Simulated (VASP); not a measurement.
# TaTl3P2 (P6/mmm) in VASP: single point with PBE

Aim: the single point of TaTl3P2 with PBE.

Program: VASP 6.6.1. These are calculated values, not measurements. Logs are shortened: lines on timing, memory, paths and dates and some standing lists are left out, and cuts for length are marked.

**1. The cell of the first run**

The structure is hexagonal, space group P6/mmm (No. 191). Conventional cell: a = 4.654 Å, b = 4.654 Å, c = 12.130 Å, α = 90.00°, β = 90.00°, γ = 120.00°. Ta (site symmetry 6/mmm) has 2 Tl at 2.86 Å within 3.8 Å. Within 3.8 Å of Tl (site symmetry 6mm) lie 1 Ta at 2.86 Å and 1 Tl at 3.21 Å. Tl (site symmetry 6/mmm) has 6 P at 2.69 Å and 2 Tl at 3.21 Å within 3.5 Å. Within 3.5 Å of P (site symmetry -6m2) lie 3 P at 2.69 Å and 3 Tl at 2.69 Å.

The cell was generated, and may not be a known phase.

**2. Single point, PBE**

Input file INCAR:

```
ALGO = Normal
EDIFF = 1E-6
ENCUT = 500
GGA = PE
GGA_COMPAT = F
ISIF = 2
ISMEAR = 0
LASPH = T
LCHARG = T
LELF = T
LREAL = F
LVHAR = T
LWAVE = F
NBANDS = 39
NELM = 120
PREC = Accurate
SIGMA = 0.2
```

Input file KPOINTS:

```
k-points
0
Gamma
  4 4 2
```

Input file POSCAR:

```
TaTl3P2
1.0
    4.6536612096      0.0000000000      0.0000000000
   -2.3268306048      4.0301888281      0.0000000000
    0.0000000000      0.0000000000     12.1297607592
Ta Tl P
1 3 2
Direct
    0.0000000000      0.0000000000      0.0000000000
    0.0000000000      0.0000000000      0.7644881153
    0.0000000000      0.0000000000      0.2355118847
    0.0000000000      0.0000000000      0.5000000000
    0.3333333333      0.6666666667      0.5000000000
    0.6666666667      0.3333333333      0.5000000000
```

Potentials or basis: VASP PAW PBE potentials, release 64 (Ta_pv, Tl_d, P).

Run with:

```
$ cat potpaw_PBE.64/Ta_pv/POTCAR potpaw_PBE.64/Tl_d/POTCAR potpaw_PBE.64/P/POTCAR > POTCAR
$ mpirun -np 1 vasp_std > vasp.out
```

OUTCAR:

```text
EDIFF = 1E-6
   ENCUT = 500
   GGA = PE
   ISIF = 2
   ISMEAR = 0
   LASPH = T
   LREAL = F
   NELM = 120
   PREC = Accurate

 ion  position               nearest neighbor table
   1  0.000  0.000  0.000-   2 2.86   3 2.86
   2  0.000  0.000  0.764-   1 2.86   4 3.21
   3  0.000  0.000  0.236-   1 2.86   4 3.21
   4  0.000  0.000  0.500-   5 2.69   6 2.69   5 2.69   6 2.69   6 2.69   5 2.69   2 3.21   3 3.21

   5  0.333  0.667  0.500-   6 2.69   6 2.69   4 2.69   4 2.69   4 2.69   6 2.69
   6  0.667  0.333  0.500-   5 2.69   5 2.69   4 2.69   4 2.69   4 2.69   5 2.69

  LATTYP: Found a hexagonal cell.
 ALAT       =     4.6536612096
 C/A-ratio  =     2.6064984564

  Lattice vectors:

 A1 = (   4.6536612096,   0.0000000000,   0.0000000000)
 A2 = (  -2.3268306048,   4.0301888281,   0.0000000000)
 A3 = (   0.0000000000,   0.0000000000,  12.1297607592)

Analysis of symmetry for initial positions (statically):
=====================================================================
 Subroutine PRICEL returns:
 Original cell was already a primitive cell.

 Routine SETGRP: Setting up the symmetry group for a
 hexagonal supercell.

 Subroutine GETGRP returns: Found 24 space group operations
 (whereof 24 operations were pure point group operations)
 out of a pool of 24 trial point group operations.

The static configuration has the point symmetry D_6h.

Analysis of symmetry for dynamics (positions and initial velocities):
=====================================================================
 Subroutine PRICEL returns:
 Original cell was already a primitive cell.

 Routine SETGRP: Setting up the symmetry group for a
 hexagonal supercell.

 Subroutine GETGRP returns: Found 24 space group operations
 (whereof 24 operations were pure point group operations)
 out of a pool of 24 trial point group operations.

The dynamic configuration has the point symmetry D_6h.

 Subroutine INISYM returns: Found 24 space group operations
 (whereof 24 operations are pure point group operations),
 and found     1 'primitive' translations

----------------------------------------------------------------------------------------

                                     Primitive cell

  volume of cell :     227.4953

  direct lattice vectors                    reciprocal lattice vectors
     4.653661210  0.000000000  0.000000000     0.214884573  0.124063666  0.000000000
    -2.326830605  4.030188828  0.000000000     0.000000000  0.248127332  0.000000000
     0.000000000  0.000000000 12.129760759     0.000000000  0.000000000  0.082441857

  length of vectors
     4.653661210  4.653661210 12.129760759     0.248127332  0.248127332  0.082441857

  position of ions in fractional coordinates (direct lattice)
     0.000000000  0.000000000  0.000000000
     0.000000000  0.000000000  0.764488115
     0.000000000  0.000000000  0.235511885
     0.000000000  0.000000000  0.500000000
     0.333333333  0.666666667  0.500000000
     0.666666667  0.333333333  0.500000000

  ion indices of the primitive-cell ions
   primitive index   ion index
                 1           1
                 2           2
                 3           3
                 4           4
                 5           5
                 6           6

----------------------------------------------------------------------------------------

 KPOINTS: k-points

Automatic generation of k-mesh.
 Grid dimensions read from file:
 generate k-points for:    4    4    2

 Generating k-lattice:

  Cartesian coordinates                     Fractional coordinates (reciprocal lattice)
     0.053721143  0.031015916  0.000000000     0.250000000  0.000000000  0.000000000
     0.000000000  0.062031833  0.000000000     0.000000000  0.250000000  0.000000000
     0.000000000  0.000000000  0.041220928     0.000000000  0.000000000  0.500000000

  Length of vectors
     0.062031833  0.062031833  0.041220928

  Shift w.r.t. Gamma in fractional coordinates (k-lattice)
     0.000000000  0.000000000  0.000000000

 Subroutine IBZKPT returns following result:
 ===========================================

 Found      8 irreducible k-points:

 Following reciprocal coordinates:
            Coordinates               Weight
  0.000000  0.000000  0.000000      1.000000
  0.250000  0.000000  0.000000      6.000000
  0.500000  0.000000  0.000000      3.000000
  0.250000  0.250000  0.000000      6.000000
  0.000000  0.000000  0.500000      1.000000
  0.250000  0.000000  0.500000      6.000000
  0.500000  0.000000  0.500000      3.000000
  0.250000  0.250000  0.500000      6.000000
   k-points           NKPTS =      8   k-points in BZ     NKDIM =      8   number of bands    NBANDS=     39
   number of dos      NEDOS =    301   number of ions     NIONS =      6
   total plane-waves  NPLWV = 116640
   dimension x,y,z NGX =    36 NGY =   36 NGZ =   90
   dimension x,y,z NGXF=    72 NGYF=   72 NGZF=  180
   ions per type =               1   3   2
   NGX,Y,Z   is equivalent  to a cutoff of  12.86, 12.86, 12.34 a.u.
   NGXF,Y,Z  is equivalent  to a cutoff of  25.72, 25.72, 24.67 a.u.
 SYSTEM =  unknown system
   PREC   = accura    normal or accurate (medium, high low for compatibility)
   ISTART =      0    job   : 0-new  1-cont  2-samecut
   ICHARG =      2    charge: 1-file 2-atom 10-const
   ISPIN  =      1    spin polarized calculation?
   LNONCOLLINEAR =      F non collinear calculations
   LSORBIT =      F    spin-orbit coupling
   LASPH  =      T    aspherical Exc in radial PAW
   ENCUT  =  500.0 eV  36.75 Ry    6.06 a.u.   8.48  8.48 22.12*2*pi/ulx,y,z
   NELM   =    120;   NELMIN=  2; NELMDL= -5     # of ELM steps
   EDIFF  = 0.1E-05   stopping-criterion for ELM
   LREAL  =      F    real-space projection
   EDIFFG = 0.1E-04   stopping-criterion for IOM
   NSW    =      0    number of steps for IOM
   IBRION =     -1    ionic relax: 0-MD 1-quasi-New 2-CG
   NFREE  =      0    steps in history (QN), initial steepest desc. (CG)
   ISIF   =      2    stress and relaxation
   ISYM   =      2    0-nonsym 1-usesym 2-fastsym
   POTIM  = 0.5000    time-step for ionic-motion
   TEBEG  =    0.0;   TEEND  =   0.0 temperature during run
   PSTRESS=    0.0 pullay stress
   NELECT =      60.0000    total number of electrons
   NUPDOWN=      -1.0000    fix difference up-down
   EMIN   =  10.00;   EMAX   =-10.00  energy-range for DOS
   EFERMI =   0.00;   METHOD = LEGACY
   ISMEAR =     0;   SIGMA  =   0.20  broadening in eV -4-tet -1-fermi 0-gaus
   EFERMI_NEDOS =   21; number of points for ismear=-14 and -15
   IALGO  =     38    algorithm
   IMIX   =      4    mixing-type and parameters
     AMIX     =   0.40;   BMIX     =  1.00
     AMIX_MAG =   1.60;   BMIX_MAG =  1.00
  volume/ion in A,a.u.               =      37.92       255.87
  Fermi-wavevector in a.u.,A,eV,Ry     =   1.049867  1.983962 14.996635  1.102222
  Thomas-Fermi vector in A             =   2.184847
   LORBIT       =      0    0 simple, 1 ext, 2 COOP (PROOUT), +10 PAW based schemes
   GGA     = PE    functional components
   LHFCALC =     F    Hartree Fock is set to
   AEXX    =    0.0000 exact exchange contribution
   IVDW    =     0    specifies the selected vdW correction
   LEPSILON=     F    determine dielectric tensor
   LRPA    =     F    only Hartree local field effects (RPA)
 non-spin polarized calculation
 Gauss-broadening in eV      SIGMA  =   0.20
  energy-cutoff  :      500.00
  volume of cell :      227.50
 maximum number of plane-waves:      5811
 NGX is ok and might be reduce to    36

 number of electron      59.9999997 magnetization

 Free energy of the ion-electron system (eV)
  ---------------------------------------------------
  ext. energy  EPLUGINS =         0.00000000
  ---------------------------------------------------
  free energy    TOTEN  =       -19.23853662 eV

  energy without entropy =      -18.97328229  energy(sigma->0) =      -19.10590946

 E-fermi :   2.5532     XC(G=0):  -8.1254

 val. band max:        2.5443532808   @ k =   0.0000   0.0000   0.5000
 cond. band min:       2.5594906343   @ k =   0.2500   0.2500   0.0000
 fundamental gap:      0.0151373535
 Fermi energy:         2.5531953050

 k-point     1 :       0.0000    0.0000    0.0000
  band No.  band energies     occupation
      1     -33.0653      2.00000
      2     -33.0653      2.00000
      3     -32.6910      2.00000
      4     -11.2597      2.00000
      5      -9.6909      2.00000
      6      -9.6909      2.00000
[... 31 lines left out ...]
     38       6.2212      0.00000
     39       7.0103      0.00000

 k-point     2 :       0.2500    0.0000    0.0000
  band No.  band energies     occupation
      1     -33.0667      2.00000
      2     -33.0657      2.00000
      3     -32.6909      2.00000
      4     -10.7395      2.00000
      5      -9.8264      2.00000
      6      -9.5940      2.00000
[... 31 lines left out ...]
     38       5.3410      0.00000
     39       5.6618      0.00000

 k-point     3 :       0.5000    0.0000    0.0000
  band No.  band energies     occupation
      1     -33.0682      2.00000
      2     -33.0661      2.00000
      3     -32.6907      2.00000
      4     -10.2204      2.00000
      5      -9.5374      2.00000
      6      -9.4898      2.00000
[... 31 lines left out ...]
     38       4.8918      0.00000
     39       5.1046      0.00000

 k-point     4 :       0.2500    0.2500    0.0000
  band No.  band energies     occupation
      1     -33.0676      2.00000
      2     -33.0666      2.00000
      3     -32.6907      2.00000
      4     -10.0450      2.00000
      5      -9.9640      2.00000
      6      -9.5249      2.00000
[... 31 lines left out ...]
     38       4.8962      0.00000
     39       5.4143      0.00000

 k-point     5 :       0.0000    0.0000    0.5000
  band No.  band energies     occupation
      1     -33.0653      2.00000
      2     -33.0653      2.00000
      3     -32.6910      2.00000
      4     -11.2597      2.00000
      5      -9.6909      2.00000
      6      -9.6909      2.00000
[... 31 lines left out ...]
     38       6.0929      0.00000
     39       6.8631      0.00000

 k-point     6 :       0.2500    0.0000    0.5000
  band No.  band energies     occupation
      1     -33.0667      2.00000
      2     -33.0657      2.00000
      3     -32.6909      2.00000
      4     -10.7395      2.00000
      5      -9.8263      2.00000
      6      -9.5940      2.00000
[... 31 lines left out ...]
     38       5.1907      0.00000
     39       5.4670      0.00000

 k-point     7 :       0.5000    0.0000    0.5000
  band No.  band energies     occupation
      1     -33.0682      2.00000
      2     -33.0661      2.00000
      3     -32.6907      2.00000
      4     -10.2203      2.00000
      5      -9.5245      2.00000
      6      -9.4898      2.00000
[... 31 lines left out ...]
     38       5.3896      0.00000
     39       5.4168      0.00000

 k-point     8 :       0.2500    0.2500    0.5000
  band No.  band energies     occupation
      1     -33.0676      2.00000
      2     -33.0666      2.00000
      3     -32.6907      2.00000
      4     -10.0447      2.00000
      5      -9.9640      2.00000
      6      -9.5150      2.00000
[... 31 lines left out ...]
     38       5.1868      0.00000
     39       5.2852      0.00000

------------------------ aborting loop because EDIFF is reached ----------------------------------------

  FORCE on cell =-STRESS in cart. coord.  units (eV):
  Direction    XX          YY          ZZ          XY          YZ          ZX
  --------------------------------------------------------------------------------------
  -------------------------------------------------------------------------------------
  Total       -0.0288123     -0.0288123      0.4521327     -0.0000000      0.0000000      0.0000000
  in kB       -0.2029160     -0.2029160      3.1842277     -0.0000000      0.0000000      0.0000000
  external PRESSURE =       0.9261319 kB  Pullay stress =       0.0000000 kB

 VOLUME and BASIS-vectors are now :
 -----------------------------------------------------------------------------
  energy-cutoff  :      500.00
  volume of cell :      227.50
      direct lattice vectors                 reciprocal lattice vectors
     4.653661210  0.000000000  0.000000000     0.214884573  0.124063666  0.000000000
    -2.326830605  4.030188828  0.000000000     0.000000000  0.248127332  0.000000000
     0.000000000  0.000000000 12.129760759     0.000000000  0.000000000  0.082441857

 POSITION                                       TOTAL-FORCE (eV/Angst)
 -----------------------------------------------------------------------------------
      0.00000      0.00000      0.00000         0.000000      0.000000     -0.000000
      0.00000      0.00000      9.27306         0.000000     -0.000000      0.005358
      0.00000      0.00000      2.85670        -0.000000      0.000000     -0.005358
      0.00000      0.00000      6.06488         0.000000      0.000000     -0.000000
     -0.00000      2.68679      6.06488         0.000000      0.000000     -0.000000
      2.32683      1.34340      6.06488        -0.000000     -0.000000     -0.000000
 -----------------------------------------------------------------------------------
    total drift:                                0.000000     -0.000000     -0.000000

  FREE ENERGIE OF THE ION-ELECTRON SYSTEM (eV)
  ---------------------------------------------------
  free  energy   TOTEN  =       -19.2385366192 eV

  energy  without entropy=      -18.9732822944  energy(sigma->0) =      -19.10590946
```

It took 75 s on 1 thread of Intel Xeon 8481C, shared host; peak memory 0.36 GiB.

What came out:

- Free energy: -19.2385 eV
- Pressure: 0.1 GPa
- Largest force: 0.005 eV/Å
- Band gap on the k mesh: zero (bands 30 and 31 overlap by 0.19 eV)

Forces in eV/Å, atoms in the order of the input:
```
Ta   0.000  0.000  0.000
Tl   0.000  0.000  0.005
Tl   0.000  0.000 -0.005
Tl   0.000  0.000  0.000
P    0.000  0.000  0.000
P    0.000  0.000  0.000
```

Caveat: the k points lie up to 0.39 Å⁻¹ apart; spin-orbit coupling is left out, which moves the levels of the heavy elements.
